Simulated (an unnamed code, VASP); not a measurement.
# One calculation of SrO, two programs

```xyz
2
Lattice="0.0000 2.5323 2.5323 2.5323 0.0000 2.5323 2.5323 2.5323 0.0000" Properties=species:S:1:pos:R:3 pbc="T T T"
Sr    0.0000    0.0000    0.0000
O     2.5323    2.5323    2.5323
```

Alike in both runs: functional LDA; k mesh 8 × 8 × 8; occupations gaussian, width 0.02 eV; no spin polarisation.

The unnamed code relaxed the structure, and its values are those at the end. VASP's run is a single point on that final structure, the one shown.

```csv
,VASP,unnamed code
version,VASP 6.6.1,unnamed code
potentials or method,"VASP PAW LDA potentials, release 64 (Sr_sv, O)","scalar-relativistic, plane waves, PAW"
plane-wave cutoff (eV),600,420
valence electrons in the cell,16,16
```

|  | VASP | unnamed code | unnamed code less VASP |
| --- | --- | --- | --- |
| gap on the k mesh at the Fermi level (eV) | 3.06 | 3.12 | +0.062 |
| least direct gap on the mesh (eV) | 3.11 | 3.16 | +0.053 |
| pressure (GPa) | 0.7 | 0.0 | -0.71 |

The unnamed code warns that its potentials were made for another functional, while VASP's fit it. LDA's correlation is that of Perdew and Zunger in VASP and of Perdew and Wang (1992) in the unnamed code.

How long it took:

|  | unnamed code | VASP |
| --- | --- | --- |
| wall time | 3.2 s | not given |
| run on | 2 threads | 1 core |
| processor | AMD EPYC 7R13 (Zen 3) | Intel Xeon 8259CL |
| launch command | `dft run input.yaml --threads 2 --pin off --max-ram 32768MiB --backend cpu --events-out ev --progress --plain --runs-dir out` | `mpirun -np 1 vasp_std > vasp.out` |

Each time is that of a single run on a host shared with other jobs, which can slow it. The unnamed code's time covers its whole relaxation, of 7 steps. The unnamed code was a development build.
